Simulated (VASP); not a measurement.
# PtS2 (I4_1/amd) in VASP: settings compared

The runs below take PtS2 through single point, with PBEsol, r2SCAN+rVV10.

All numbers are computed with VASP 6.6.1; they aren't measurements. Logs are shortened: lines on timing, memory, paths and dates and some standing lists are left out, and cuts for length are marked.

## Step 1: The cell of the first run

It takes space group I4_1/amd (No. 141, tetragonal). Conventional cell: a = 4.647 Å, b = 4.647 Å, c = 11.752 Å, α = 90.00°, β = 90.00°, γ = 90.00°. Pt (site symmetry -4m2) has 6 S at 2.32 to 2.40 Å within 3.1 Å. S (site symmetry 2mm) has 3 Pt at 2.32 to 2.40 Å and 2 S at 2.89 Å within 3.1 Å.

## Step 2: Single point, PBEsol

File INCAR:

```
PREC = Accurate
ENCUT = 520
EDIFF = 1E-7
ISMEAR = -1
SIGMA = 0.03
LREAL = F
LASPH = T
NELM = 60
ALGO = Normal
ISIF = 2
LWAVE = F
LCHARG = T
GGA = PS
LELF = T
LVHAR = T
NBANDS = 31
```

File KPOINTS:

```
Automatic mesh
0
Gamma
  6 6 6
```

File POSCAR:

```
PtS2
1.0
   -2.3233756598      2.3233756598      5.8757570544
    2.3233756598     -2.3233756598      5.8757570544
    2.3233756598      2.3233756598     -5.8757570544
Pt S
2 4
Direct
    0.7500000000      0.2500000000      0.5000000000
    0.0000000000      0.0000000000      0.0000000000
    0.5521738705      0.0521738705      0.5000000000
    0.8021738705      0.8021738705      0.0000000000
    0.1978261295      0.1978261295      0.0000000000
    0.9478261295      0.4478261295      0.5000000000
```

Potentials or basis: VASP PAW PBE potentials, release 64 (Pt, S).

The run is started by

```console
$ cat potpaw_PBE.64/Pt/POTCAR potpaw_PBE.64/S/POTCAR > POTCAR
$ mpirun -np 1 vasp_std > vasp.out
```

OUTCAR:

```text
PREC = Accurate
   ENCUT = 520
   EDIFF = 1E-7
   ISMEAR = -1
   LREAL = F
   LASPH = T
   NELM = 60
   ISIF = 2
   GGA = PS

 ion  position               nearest neighbor table
   1  0.750  0.250  0.500-   3 2.32   6 2.32   5 2.40   4 2.40   4 2.40   5 2.40
   2  0.000  0.000  0.000-   4 2.32   5 2.32   3 2.40   6 2.40   3 2.40   6 2.40
   3  0.552  0.052  0.500-   1 2.32   2 2.40   2 2.40
   4  0.802  0.802  0.000-   2 2.32   1 2.40   1 2.40
   5  0.198  0.198  0.000-   2 2.32   1 2.40   1 2.40
   6  0.948  0.448  0.500-   1 2.32   2 2.40   2 2.40

  LATTYP: Found a body centered tetragonal cell.
 ALAT       =     4.6467513196
 C/A-ratio  =     2.5289741801

  Lattice vectors:

 A1 = (  -2.3233756598,   2.3233756598,   5.8757570544)
 A2 = (   2.3233756598,  -2.3233756598,   5.8757570544)
 A3 = (   2.3233756598,   2.3233756598,  -5.8757570544)

Analysis of symmetry for initial positions (statically):
=====================================================================
 Subroutine PRICEL returns:
 Original cell was already a primitive cell.

 Routine SETGRP: Setting up the symmetry group for a
 body centered tetragonal supercell.

 Subroutine GETGRP returns: Found 16 space group operations
 (whereof  8 operations were pure point group operations)
 out of a pool of 16 trial point group operations.

The static configuration has the point symmetry D_2d.
 The point group associated with its full space group is D_4h.

Analysis of symmetry for dynamics (positions and initial velocities):
=====================================================================
 Subroutine PRICEL returns:
 Original cell was already a primitive cell.

 Routine SETGRP: Setting up the symmetry group for a
 body centered tetragonal supercell.

 Subroutine GETGRP returns: Found 16 space group operations
 (whereof  8 operations were pure point group operations)
 out of a pool of 16 trial point group operations.

The dynamic configuration has the point symmetry D_2d.
 The point group associated with its full space group is D_4h.

 Subroutine INISYM returns: Found 16 space group operations
 (whereof  8 operations are pure point group operations),
 and found     1 'primitive' translations

----------------------------------------------------------------------------------------

                                     Primitive cell

  volume of cell :     126.8711

[... 97 lines left out ...]
   LREAL  =      F    real-space projection
   EDIFFG = 0.1E-05   stopping-criterion for IOM
   NSW    =      0    number of steps for IOM
   IBRION =     -1    ionic relax: 0-MD 1-quasi-New 2-CG
   NFREE  =      0    steps in history (QN), initial steepest desc. (CG)
   ISIF   =      2    stress and relaxation
   ISYM   =      2    0-nonsym 1-usesym 2-fastsym
   POTIM  = 0.5000    time-step for ionic-motion
   TEBEG  =    0.0;   TEEND  =   0.0 temperature during run
   PSTRESS=    0.0 pullay stress
   NELECT =      44.0000    total number of electrons
   NUPDOWN=      -1.0000    fix difference up-down
   EMIN   =  10.00;   EMAX   =-10.00  energy-range for DOS
   EFERMI =   0.00;   METHOD = LEGACY
   ISMEAR =    -1;   SIGMA  =   0.03  broadening in eV -4-tet -1-fermi 0-gaus
   EFERMI_NEDOS =   21; number of points for ismear=-14 and -15
   IALGO  =     38    algorithm
   IMIX   =      4    mixing-type and parameters
     AMIX     =   0.40;   BMIX     =  1.00
     AMIX_MAG =   1.60;   BMIX_MAG =  1.00
  volume/ion in A,a.u.               =      21.15       142.69
  Fermi-wavevector in a.u.,A,eV,Ry     =   1.150195  2.173553 17.999809  1.322949
  Thomas-Fermi vector in A             =   2.286860
   LORBIT       =      0    0 simple, 1 ext, 2 COOP (PROOUT), +10 PAW based schemes
   GGA     = PS    functional components
   LHFCALC =     F    Hartree Fock is set to
   AEXX    =    0.0000 exact exchange contribution
   IVDW    =     0    specifies the selected vdW correction
   LEPSILON=     F    determine dielectric tensor
   LRPA    =     F    only Hartree local field effects (RPA)
 non-spin polarized calculation
  energy-cutoff  :      520.00
  volume of cell :      126.87
 maximum number of plane-waves:      3509
   NGX = 25   NGY = 25   NGZ = 25

 number of electron      43.9999999 magnetization

 Free energy of the ion-electron system (eV)
  ---------------------------------------------------
  ext. energy  EPLUGINS =         0.00000000
  ---------------------------------------------------
  free energy    TOTEN  =       -31.52424528 eV

  energy without entropy =      -31.51797807  energy(sigma->0) =      -31.52111167

 E-fermi :   4.7111     XC(G=0):  -9.8856

 val. band max:        4.6981835906   @ k =  -0.1667   0.1667   0.0000
 cond. band min:       4.7375893551   @ k =  -0.1667   0.1667   0.1667
 fundamental gap:      0.0394057645
 Fermi energy:         4.7110892035

 k-point     1 :       0.0000    0.0000    0.0000
  band No.  band energies     occupation
      1     -10.1455      2.00000
      2      -8.6737      2.00000
      3      -8.0596      2.00000
      4      -7.4292      2.00000
      5      -2.0380      2.00000
      6      -1.9903      2.00000
[... 805 lines left out ...]
     30      12.0258      0.00000
     31      13.0436      0.00000

 [... further k-points ...]

------------------------ aborting loop because EDIFF is reached ----------------------------------------

  FORCE on cell =-STRESS in cart. coord.  units (eV):
  Direction    XX          YY          ZZ          XY          YZ          ZX
  --------------------------------------------------------------------------------------
  -------------------------------------------------------------------------------------
  Total       -0.0816328     -0.0816328     -0.1476862      0.0000000      0.0000000      0.0000000
  in kB       -1.0308906     -1.0308906     -1.8650391      0.0000000      0.0000000      0.0000000
  external PRESSURE =      -1.3089401 kB  Pullay stress =       0.0000000 kB

 VOLUME and BASIS-vectors are now :
 -----------------------------------------------------------------------------
  energy-cutoff  :      520.00
  volume of cell :      126.87
      direct lattice vectors                 reciprocal lattice vectors
    -2.323375660  2.323375660  5.875757054     0.000000000  0.215204114  0.085095418
     2.323375660 -2.323375660  5.875757054     0.215204114  0.000000000  0.085095418
     2.323375660  2.323375660 -5.875757054     0.215204114  0.215204114  0.000000000

 POSITION                                       TOTAL-FORCE (eV/Angst)
 -----------------------------------------------------------------------------------
      0.00000      2.32338      2.93788         0.000000      0.000000      0.000000
      0.00000      0.00000      0.00000         0.000000      0.000000      0.000000
      0.00000      2.32338      0.61312        -0.000000      0.000000      0.011802
      0.00000      0.00000      9.42676         0.000000     -0.000000      0.011802
      0.00000      0.00000      2.32476         0.000000     -0.000000     -0.011802
     -0.00000      2.32338      5.26264        -0.000000      0.000000     -0.011802
 -----------------------------------------------------------------------------------
    total drift:                               -0.000000      0.000000      0.000000

  FREE ENERGIE OF THE ION-ELECTRON SYSTEM (eV)
  ---------------------------------------------------
  free  energy   TOTEN  =       -31.5242452760 eV

  energy  without entropy=      -31.5179780679  energy(sigma->0) =      -31.52111167
```

stdout:

```text
POSCAR found type information on POSCAR PtS
 POSCAR found :  2 types and       6 ions
 scaLAPACK will be used
 -----------------------------------------------------------------------------
|                                                                             |
|                                                                             |
|     You enforced a specific xc type in the INCAR file but a different       |
|     I HOPE YOU KNOW WHAT YOU ARE DOING!                                     |
|                                                                             |
 -----------------------------------------------------------------------------

 LDA part: xc-table for (Slater+PW92), standard interpolation
 POSCAR, INCAR and KPOINTS ok, starting setup
 FFT: planning ... GRIDC
 FFT: planning ... GRID_SOFT
 FFT: planning ... GRID
 WAVECAR not read
 entering main loop
```

Wall time 3.7 min (1 thread of Intel Xeon Platinum 8259CL at 2.50GHz (Skylake/Cascade Lake), shared host); peak memory 0.39 GiB.

What came out:

```
Free energy            : -31.5242 eV
Pressure               : -0.1 GPa
Largest force          : 0.012 eV/Å
Band gap on the k mesh : zero (bands 22 and 23 overlap by 0.20 eV)
```

Forces on the atoms (eV/Å):
```
Pt   0.000  0.000  0.000
Pt   0.000  0.000  0.000
S    0.000  0.000  0.012
S    0.000  0.000  0.012
S    0.000  0.000 -0.012
S    0.000  0.000 -0.012
```

Stress tensor (GPa, compression positive):
```
-0.10  0.00  0.00
 0.00 -0.10  0.00
 0.00  0.00 -0.19
```

Levels at points of the mesh, in eV from the Fermi level:
| k point | band 20 | band 21 | band 22 | band 23 | band 24 | band 25 |
| --- | --- | --- | --- | --- | --- | --- |
| (0.00, 0.00, 0.00) | -0.97 | -0.89 | -0.89 | 0.29 | 0.40 | 0.40 |
| (0.50, 0.00, 0.00) | -1.19 | -0.64 | 0.04 | 0.17 | 0.33 | 2.42 |
| (0.50, 0.50, 0.00) | -0.46 | -0.35 | -0.35 | 2.49 | 2.49 | 2.51 |
| (0.50, 0.50, 0.50) | -1.52 | -0.57 | -0.57 | 0.35 | 0.35 | 0.55 |

Caveat: the PAW data sets were made with another functional, which shifts forces and pressure a little; spin-orbit coupling is left out, which moves the levels of the heavy elements.

## Step 3: Single point, r2SCAN+rVV10

File POSCAR:

```
PtS2
1.0
   -2.3438427867      2.3438427867      5.7741792702
    2.3438427867     -2.3438427867      5.7741792702
    2.3438427867      2.3438427867     -5.7741792702
Pt S
2 4
Direct
    0.7500000000      0.2500000000      0.5000000000
    0.0000000000      0.0000000000      0.0000000000
    0.5481685072      0.0481685072      0.5000000000
    0.7981685072      0.7981685072      0.0000000000
    0.2018314928      0.2018314928      0.0000000000
    0.9518314928      0.4518314928      0.5000000000
```

File INCAR.step1:

```
SYSTEM = PtS2
PREC = Accurate
ENCUT = 520
ISMEAR = -1
SIGMA = 0.03
LREAL = .False.
LASPH = .True.
NELM = 80
NBANDS = 31
GGA = PE
ALGO = Normal
EDIFF = 1E-4
LWAVE = .True.
LCHARG = .False.
```

File INCAR.step2:

```
SYSTEM = PtS2
PREC = Accurate
ENCUT = 520
EDIFF = 1E-6
ISMEAR = -1
SIGMA = 0.03
LREAL = .False.
LASPH = .True.
NELM = 80
ALGO = Normal
ISIF = 2
LWAVE = .False.
LCHARG = .True.
METAGGA = R2SCAN
LMIXTAU = .True.
LUSE_VDW = .True.
IVDW_NL = 2
BPARAM = 11.95
CPARAM = 0.0093
LELF = .True.
LVHAR = .True.
NBANDS = 31
ISTART = 1
```

File KPOINTS:

```
Automatic mesh
0
Gamma
  8 8 8
  0 0 0
```

Potentials or basis: VASP PAW PBE potentials, release 64 (Pt, S).

The run is started by

```console
$ cat potpaw_PBE.64/Pt/POTCAR potpaw_PBE.64/S/POTCAR > POTCAR
$ cp INCAR.step1 INCAR
$ mpirun -np 1 vasp_std > vasp.out
$ cp INCAR.step2 INCAR
$ mpirun -np 1 vasp_std > vasp.out
```

It took 28 min on 1 thread of Intel Xeon Platinum 8259CL at 2.50GHz (Skylake/Cascade Lake), shared host; peak memory 0.93 GiB.

The run converged. Its results:

```
Free energy            : -134.0670 eV
Pressure               : 0.2 GPa
Largest force          : 0.009 eV/Å
Band gap on the k mesh : zero (bands 22 and 23 overlap by 0.37 eV)
```

Forces in eV/Å, atoms in the order of the input:
```
Pt   0.000  0.000  0.000
Pt   0.000  0.000  0.000
S    0.000  0.000  0.009
S    0.000  0.000  0.009
S    0.000  0.000 -0.009
S    0.000  0.000 -0.009
```

Levels at points of the mesh, in eV from the Fermi level:
```csv
k point,band 19,band 20,band 21,band 22,band 23,band 24,band 25,band 26
"(0.00, 0.00, 0.00)",-1.07,-0.94,-0.94,-0.84,0.30,0.33,0.33,1.07
"(0.50, 0.00, 0.00)",-1.43,-1.21,-0.48,0.03,0.15,0.33,2.74,2.78
"(0.50, 0.50, 0.00)",-0.49,-0.49,-0.22,-0.22,2.78,2.78,2.93,2.93
"(0.50, 0.50, 0.50)",-1.41,-1.41,-0.61,-0.61,0.42,0.42,0.55,0.55
```

Caveat: the PAW data sets were made with another functional, which shifts forces and pressure a little; spin-orbit coupling is left out, which moves the levels of the heavy elements.

## Step 4: Single point, r2SCAN+rVV10

POSCAR is that of step 3.

File INCAR.step1:

```
PREC = Accurate ; ENCUT = 520
ISMEAR = -1 ; SIGMA = 0.03
LREAL = F ; LASPH = T
NELM = 60 ; NBANDS = 31
GGA = PE ; ALGO = Normal
EDIFF = 1E-4 ; LWAVE = T
LCHARG = F
```

File INCAR.step2:

```
PREC = Accurate ; ENCUT = 520
EDIFF = 1E-6 ; ISMEAR = -1
SIGMA = 0.03 ; LREAL = F
LASPH = T ; NELM = 60
ALGO = Normal ; ISIF = 2
LWAVE = F ; LCHARG = F
METAGGA = R2SCAN ; LMIXTAU = T
LUSE_VDW = T ; IVDW_NL = 2
BPARAM = 11.95 ; CPARAM = 0.0093
NBANDS = 31 ; ISTART = 1
```

File KPOINTS:

```
Automatic mesh
0
Gamma
  8 8 8
```

The run is started by

```console
$ cat potpaw_PBE.64/Pt/POTCAR potpaw_PBE.64/S/POTCAR > POTCAR
$ cp INCAR.step1 INCAR
$ mpirun -np 1 vasp_std > vasp.out
$ cp INCAR.step2 INCAR
$ mpirun -np 1 vasp_std > vasp.out
```

Wall time 29 min (1 thread of Intel Xeon Platinum 8259CL at 2.50GHz (Skylake/Cascade Lake), shared host); peak memory 0.93 GiB.

The run converged. Its results:

```
Free energy            : -134.0670 eV
Pressure               : 0.2 GPa
Largest force          : 0.009 eV/Å
Band gap on the k mesh : zero (bands 22 and 23 overlap by 0.37 eV)
```

Forces on the atoms (eV/Å):
```
Pt   0.000  0.000  0.000
Pt   0.000  0.000  0.000
S    0.000  0.000  0.009
S    0.000  0.000  0.009
S    0.000  0.000 -0.009
S    0.000  0.000 -0.009
```

Levels at points of the mesh, in eV from the Fermi level:
```
           k point  band 18  band 19  band 20  band 21  band 22  band 23  band 24  band 25  band 26  band 27
(0.00, 0.00, 0.00)    -1.65    -1.07    -0.94    -0.94    -0.84     0.30     0.33     0.33     1.07     5.31
(0.50, 0.00, 0.00)    -1.91    -1.43    -1.21    -0.48     0.03     0.15     0.33     2.74     2.78     5.55
(0.50, 0.50, 0.00)    -2.17    -0.49    -0.49    -0.22    -0.22     2.78     2.78     2.93     2.93     7.25
(0.50, 0.50, 0.50)    -1.66    -1.41    -1.41    -0.61    -0.61     0.42     0.42     0.55     0.55     3.97
```

Caveat: the PAW data sets were made with another functional, which shifts forces and pressure a little; spin-orbit coupling is left out, which moves the levels of the heavy elements.

The gap in the log of VASP goes by the Fermi energy; the results here count the filled bands.